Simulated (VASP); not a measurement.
A run of VASP 6.6.1 is set up as follows.

INCAR

```
PREC = Accurate
ENCUT = 600
EDIFF = 1E-6
ISMEAR = -1
SIGMA = 0.1
LREAL = F
LASPH = T
NELM = 80
ALGO = Normal
ISIF = 3
LWAVE = F
LCHARG = F
GGA = PE
IBRION = 2
NSW = 60
EDIFFG = -0.005
PSTRESS = 2000.0
```

KPOINTS

```
Automatic mesh
0
Gamma
  18 18 17
```

The input POSCAR:

```
Zr
1.0
    2.4259836008      0.0000000000      0.0000000000
   -1.2129918004      2.1009634275      0.0000000000
    0.0000000000      0.0000000000      2.2804245848
Zr
1
Direct
    0.0000000000      0.0000000000      0.0000000000
```

Potentials or basis: VASP PAW PBE potentials, release 64 (Zr_sv).

Run with:

```bash
$ cat potpaw_PBE.64/Zr_sv/POTCAR > POTCAR
$ mpirun -np 1 vasp_std > vasp.out
```

(1) Estimate the space group after relaxing (to 0.1 Å).

(2) Predict the relaxed volume.

(3) Predict the relaxed cell.

(4) Estimate the band gap on the k mesh.

## Answers

(1) P6/mmm (No. 191).

(2) 11.95 Å³/atom.

(3) a = 2.424 Å, b = 2.424 Å, c = 2.347 Å, α = 90.00°, β = 90.00°, γ = 120.00°.

(4) zero (bands 6 and 7 overlap by 3.77 eV).

Caveat: the cell is relaxed towards a set pressure, so the run minimises the enthalpy, not the energy.

The PBE cell relaxation behind this took 3.4 min (wall time) on one MPI rank of Intel Xeon Platinum 8488C (Sapphire Rapids). The host was shared with other jobs.
